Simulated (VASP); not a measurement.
# Te6Mo3H (a cell with a defect) in VASP: single point with PBEsol+D3(BJ)

Aim: the single point of Te6Mo3H (a cell with a defect) with PBEsol+D3(BJ).

Program: VASP 6.6.1. These are calculated values, not measurements. Logs are shortened: lines on timing, memory, paths and dates and some standing lists are left out, and cuts for length are marked.

## 1. The cell of the first run

The cell holds a defect, 10 atoms: a = 3.433 Å, b = 3.433 Å, c = 20.770 Å, α = 90.00°, β = 90.00°, γ = 120.00°.

## 2. Single point, PBEsol+D3(BJ)

File INCAR:

```
SYSTEM = Te6Mo3H
PREC = Accurate
ENCUT = 400
EDIFF = 1E-6
ISMEAR = 0
SIGMA = 0.05
LREAL = .False.
LASPH = .True.
NELM = 120
ALGO = Normal
ISIF = 2
LWAVE = .False.
LCHARG = .False.
GGA = PS
IVDW = 12
NBANDS = 50
GGA_COMPAT = .False.
```

File KPOINTS:

```
Automatic mesh
0
Gamma
  9 9 2
  0 0 0
```

File POSCAR:

```
Te6Mo3H
1.0
    3.4334342720      0.0000000000      0.0000000000
   -1.7167171360      2.9734413017      0.0000000000
    0.0000000000      0.0000000000     20.7704294686
Te Mo H
6 3 1
Direct
    0.0000000000      0.0000000000      0.9125759363
    0.3333333333      0.6666666667      0.5917818730
    0.3333333333      0.6666666667      0.2333053354
    0.3333333333      0.6666666667      0.7666946646
    0.3333333333      0.6666666667      0.4082181270
    0.0000000000      0.0000000000      0.0874240637
    0.0000000000      0.0000000000      0.6791511892
    0.0000000000      0.0000000000      0.3208488108
    0.3333333333      0.6666666667      0.0000000000
    0.1143568367     -0.4428215817      0.3356769680
```

Potentials or basis: VASP PAW PBE potentials, release 64 (Te, Mo_sv, H).

Launch:

```
> cat potpaw_PBE.64/Te/POTCAR potpaw_PBE.64/Mo_sv/POTCAR potpaw_PBE.64/H/POTCAR > POTCAR
> mpirun -np 1 vasp_std > vasp.out
```

OUTCAR:

```text
SYSTEM = Te6Mo3H
   PREC = Accurate
   ENCUT = 400
   EDIFF = 1E-6
   ISMEAR = 0
   LREAL = .False.
   LASPH = .True.
   NELM = 120
   ISIF = 2
   GGA = PS
   IVDW = 12
 IVDW          = 12

 ion  position               nearest neighbor table
   1  0.000  0.000  0.913-   9 2.69   9 2.69   9 2.69   4 3.62   4 3.62   4 3.62   6 3.63
   2  0.333  0.667  0.592-   7 2.69   7 2.69   7 2.69   4 3.63
   3  0.333  0.667  0.233-  10 2.22   8 2.69   8 2.69   8 2.69   6 3.62   6 3.62   6 3.62   5 3.63

   4  0.333  0.667  0.767-   7 2.69   7 2.69   7 2.69   1 3.62   1 3.62   1 3.62   2 3.63
   5  0.333  0.667  0.408-  10 1.64   8 2.69   8 2.69   8 2.69   3 3.63
   6  0.000  0.000  0.087-   9 2.69   9 2.69   9 2.69   3 3.62   3 3.62   3 3.62   1 3.63
   7  0.000  0.000  0.679-   2 2.69   2 2.69   2 2.69   4 2.69   4 2.69   4 2.69
   8  0.000  0.000  0.321-  10 1.78  10 1.78   5 2.69   5 2.69   5 2.69   3 2.69   3 2.69   3 2.69

   9  0.333  0.667  0.000-   1 2.69   6 2.69   1 2.69   6 2.69   1 2.69   6 2.69
  10  0.114  0.557  0.336-   5 1.64   8 1.78   8 1.78   3 2.22

  LATTYP: Found a hexagonal cell.
 ALAT       =     3.4334342720
 C/A-ratio  =     6.0494617992

  Lattice vectors:

 A1 = (   3.4334342720,   0.0000000000,   0.0000000000)
 A2 = (  -1.7167171360,   2.9734413017,   0.0000000000)
 A3 = (   0.0000000000,   0.0000000000,  20.7704294686)

Analysis of symmetry for initial positions (statically):
=====================================================================
 Subroutine PRICEL returns:
 Original cell was already a primitive cell.

 Routine SETGRP: Setting up the symmetry group for a
 hexagonal supercell.

 Subroutine GETGRP returns: Found  2 space group operations
 (whereof  2 operations were pure point group operations)
 out of a pool of 24 trial point group operations.

The static configuration has the point symmetry C_1h.

Analysis of symmetry for dynamics (positions and initial velocities):
=====================================================================
 Subroutine PRICEL returns:
 Original cell was already a primitive cell.

 Routine SETGRP: Setting up the symmetry group for a
 hexagonal supercell.

 Subroutine GETGRP returns: Found  2 space group operations
 (whereof  2 operations were pure point group operations)
 out of a pool of 24 trial point group operations.

The dynamic configuration has the point symmetry C_1h.

 Subroutine INISYM returns: Found  2 space group operations
 (whereof  2 operations are pure point group operations),
 and found     1 'primitive' translations

----------------------------------------------------------------------------------------

                                     Primitive cell

  volume of cell :     212.0477

  direct lattice vectors                    reciprocal lattice vectors
     3.433434272  0.000000000  0.000000000     0.291253573  0.168155329  0.000000000
    -1.716717136  2.973441302  0.000000000     0.000000000  0.336310658  0.000000000
     0.000000000  0.000000000 20.770429469     0.000000000  0.000000000  0.048145369

  length of vectors
     3.433434272  3.433434272 20.770429469     0.336310658  0.336310658  0.048145369

  position of ions in fractional coordinates (direct lattice)
     0.000000000  0.000000000  0.912575936
     0.333333333  0.666666667  0.591781873
     0.333333333  0.666666667  0.233305335
     0.333333333  0.666666667  0.766694665
     0.333333333  0.666666667  0.408218127
     0.000000000  0.000000000  0.087424064
     0.000000000  0.000000000  0.679151189
     0.000000000  0.000000000  0.320848811
     0.333333333  0.666666667  0.000000000
     0.114356837  0.557178418  0.335676968

  ion indices of the primitive-cell ions
   primitive index   ion index
                 1           1
                 2           2
                 3           3
                 4           4
                 5           5
                 6           6
                 7           7
                 8           8
                 9           9
                10          10

----------------------------------------------------------------------------------------

 KPOINTS: Automatic mesh

Automatic generation of k-mesh.
 Grid dimensions read from file:
 generate k-points for:    9    9    2

 Generating k-lattice:

  Cartesian coordinates                     Fractional coordinates (reciprocal lattice)
     0.032361508  0.018683925  0.000000000     0.111111111  0.000000000  0.000000000
     0.000000000  0.037367851  0.000000000     0.000000000  0.111111111  0.000000000
     0.000000000  0.000000000  0.024072685     0.000000000  0.000000000  0.500000000

  Length of vectors
     0.037367851  0.037367851  0.024072685

  Shift w.r.t. Gamma in fractional coordinates (k-lattice)
     0.000000000  0.000000000  0.000000000

 Subroutine IBZKPT returns following result:
 ===========================================

 Found     50 irreducible k-points:

 Following reciprocal coordinates:
            Coordinates               Weight
  0.000000  0.000000  0.000000      1.000000
  0.111111  0.000000  0.000000      2.000000
  0.000000  0.111111  0.000000      4.000000
  0.222222  0.000000  0.000000      2.000000
  0.000000  0.222222  0.000000      4.000000
  0.333333  0.000000  0.000000      2.000000
[... 16 lines left out ...]
 -0.222222 -0.444444  0.000000      4.000000
  0.444444  0.333333  0.000000      4.000000
 [... further k-points ...]
   k-points           NKPTS =     50   k-points in BZ     NKDIM =     50   number of bands    NBANDS=     50
   number of dos      NEDOS =    301   number of ions     NIONS =     10
   total plane-waves  NPLWV =  80640
   dimension x,y,z NGX =    24 NGY =   24 NGZ =  140
   dimension x,y,z NGXF=    48 NGYF=   48 NGZF=  280
   ions per type =               6   3   1
   NGX,Y,Z   is equivalent  to a cutoff of  11.62, 11.62, 11.21 a.u.
   NGXF,Y,Z  is equivalent  to a cutoff of  23.24, 23.24, 22.41 a.u.
 SYSTEM =  Te6Mo3H
   PREC   = accura    normal or accurate (medium, high low for compatibility)
   ISTART =      0    job   : 0-new  1-cont  2-samecut
   ICHARG =      2    charge: 1-file 2-atom 10-const
   ISPIN  =      1    spin polarized calculation?
   LNONCOLLINEAR =      F non collinear calculations
   LSORBIT =      F    spin-orbit coupling
   LASPH  =      T    aspherical Exc in radial PAW
   ENCUT  =  400.0 eV  29.40 Ry    5.42 a.u.   5.60  5.60 33.87*2*pi/ulx,y,z
   NELM   =    120;   NELMIN=  2; NELMDL= -5     # of ELM steps
   EDIFF  = 0.1E-05   stopping-criterion for ELM
   LREAL  =      F    real-space projection
   EDIFFG = 0.1E-04   stopping-criterion for IOM
   NSW    =      0    number of steps for IOM
   IBRION =     -1    ionic relax: 0-MD 1-quasi-New 2-CG
   NFREE  =      0    steps in history (QN), initial steepest desc. (CG)
   ISIF   =      2    stress and relaxation
   ISYM   =      2    0-nonsym 1-usesym 2-fastsym
   POTIM  = 0.5000    time-step for ionic-motion
   TEBEG  =    0.0;   TEEND  =   0.0 temperature during run
   PSTRESS=    0.0 pullay stress
   NELECT =      79.0000    total number of electrons
   NUPDOWN=      -1.0000    fix difference up-down
   EMIN   =  10.00;   EMAX   =-10.00  energy-range for DOS
   EFERMI =   0.00;   METHOD = LEGACY
   ISMEAR =     0;   SIGMA  =   0.05  broadening in eV -4-tet -1-fermi 0-gaus
   EFERMI_NEDOS =   21; number of points for ismear=-14 and -15
   IALGO  =     38    algorithm
   IMIX   =      4    mixing-type and parameters
     AMIX     =   0.40;   BMIX     =  1.00
     AMIX_MAG =   1.60;   BMIX_MAG =  1.00
  volume/ion in A,a.u.               =      21.20       143.10
  Fermi-wavevector in a.u.,A,eV,Ry     =   1.177984  2.226067 18.880069  1.387646
  Thomas-Fermi vector in A             =   2.314321
   LORBIT       =      0    0 simple, 1 ext, 2 COOP (PROOUT), +10 PAW based schemes
   GGA     = PS    functional components
   LHFCALC =     F    Hartree Fock is set to
   AEXX    =    0.0000 exact exchange contribution
   IVDW    =    12    specifies the selected vdW correction
   LEPSILON=     F    determine dielectric tensor
   LRPA    =     F    only Hartree local field effects (RPA)
 non-spin polarized calculation
 Gauss-broadening in eV      SIGMA  =   0.05
  energy-cutoff  :      400.00
  volume of cell :      212.05
 maximum number of plane-waves:      3908
   NGX = 11   NGY = 11   NGZ = 67

 number of electron      78.9999990 magnetization

 Free energy of the ion-electron system (eV)
  ---------------------------------------------------
  ext. energy  EPLUGINS =         0.00000000
  ---------------------------------------------------
  free energy    TOTEN  =       -59.87808170 eV

  energy without entropy =      -59.87498117  energy(sigma->0) =      -59.87653144

 E-fermi :   9.6094     XC(G=0): -10.9008

 val. band max:        9.5662819694   @ k =  -0.1111   0.3333   0.5000
 cond. band min:       9.6434999069   @ k =   0.0000   0.4444   0.0000
 fundamental gap:      0.0772179375
 Fermi energy:         9.6093936669

 k-point     1 :       0.0000    0.0000    0.0000
  band No.  band energies     occupation
      1     -51.8442      2.00000
      2     -51.5834      2.00000
      3     -51.5631      2.00000
      4     -26.0973      2.00000
      5     -26.0941      2.00000
      6     -25.9104      2.00000
[... 42 lines left out ...]
     49      12.5477      0.00000
     50      12.7400      0.00000

 k-point     2 :       0.1111    0.0000    0.0000
  band No.  band energies     occupation
      1     -51.8424      2.00000
      2     -51.5818      2.00000
      3     -51.5614      2.00000
      4     -26.1022      2.00000
      5     -26.0892      2.00000
      6     -25.9323      2.00000
[... 1158 lines left out ...]
 k-point    24 :       0.4444    0.3333    0.0000
  band No.  band energies     occupation
      1     -51.8260      2.00000
      2     -51.5685      2.00000
      3     -51.5481      2.00000
      4     -26.2844      2.00000
      5     -26.0480      2.00000
      6     -26.0170      2.00000
[... 42 lines left out ...]
     49      12.1552      0.00000
     50      12.2943      0.00000

 [... further k-points ...]

------------------------ aborting loop because EDIFF is reached ----------------------------------------

 Edisp (eV)   -5.03797

 E8    (eV) :    -3.4286

  FORCE on cell =-STRESS in cart. coord.  units (eV):
  Direction    XX          YY          ZZ          XY          YZ          ZX
  --------------------------------------------------------------------------------------
  -------------------------------------------------------------------------------------
  Total       3.32939     4.08965     9.38815    -0.65841     1.12573     1.94982
  in kB      25.15597    30.90037    70.93444    -4.97480     8.50571    14.73232
  external pressure =       42.33 kB  Pullay stress =        0.00 kB

 VOLUME and BASIS-vectors are now :
 -----------------------------------------------------------------------------
  energy-cutoff  :      400.00
  volume of cell :      212.05
      direct lattice vectors                 reciprocal lattice vectors
     3.433434272  0.000000000  0.000000000     0.291253573  0.168155329  0.000000000
    -1.716717136  2.973441302  0.000000000     0.000000000  0.336310658  0.000000000
     0.000000000  0.000000000 20.770429469     0.000000000  0.000000000  0.048145369

 POSITION                                       TOTAL-FORCE (eV/Angst)
 -----------------------------------------------------------------------------------
      0.00000      0.00000     18.95459         0.004986      0.002879     -0.031993
     -0.00000      1.98229     12.29156         0.006844      0.003952     -0.109075
     -0.00000      1.98229      4.84585         0.238923      0.137942     -1.430255
     -0.00000      1.98229     15.92458        -0.002433     -0.001405      0.042797
     -0.00000      1.98229      8.47887         1.557908      0.899459      4.645765
      0.00000      0.00000      1.81584        -0.003072     -0.001773      0.072355
      0.00000      0.00000     14.10626         0.002902      0.001676     -0.023160
      0.00000      0.00000      6.66417        -0.095447     -0.055106     -0.418559
     -0.00000      1.98229      0.00000        -0.011062     -0.006387     -0.007987
     -0.56388      1.65674      6.97215        -1.699549     -0.981235     -2.739890
 -----------------------------------------------------------------------------------
    total drift:                                0.000136      0.000078      0.000057

  FREE ENERGIE OF THE ION-ELECTRON SYSTEM (eV)
  ---------------------------------------------------
  free  energy   TOTEN  =       -64.9160557614 eV

  energy  without entropy=      -64.9129552311  energy(sigma->0) =      -64.91450550
```

Run time: 7.7 min. Hardware: 1 thread of Oxide Virtual Turin-like, shared host; peak memory 0.43 GiB.

Results:

```
Free energy                : -64.9161 eV
Pressure                   : 4.2 GPa
Largest force              : 4.982 eV/Å
Band gap on the k mesh     : zero (an odd number of electrons rules out a gap without spin polarisation)
Dispersion energy per atom : -0.504 eV
```

Forces in eV/Å, atoms in the order of the input:
```
Te   0.005  0.003 -0.032
Te   0.007  0.004 -0.109
Te   0.239  0.138 -1.430
Te  -0.002 -0.001  0.043
Te   1.558  0.899  4.646
Te  -0.003 -0.002  0.072
Mo   0.003  0.002 -0.023
Mo  -0.095 -0.055 -0.419
Mo  -0.011 -0.006 -0.008
H   -1.700 -0.981 -2.740
```

Caveat: the PAW data sets were made with another functional, which shifts forces and pressure a little; spin-orbit coupling is left out, which moves the levels of the heavy elements; an odd number of electrons without spin polarisation forces a metal; a magnetic or distorted state may lie lower.

The gap in the log of VASP goes by the Fermi energy; the results here count the filled bands.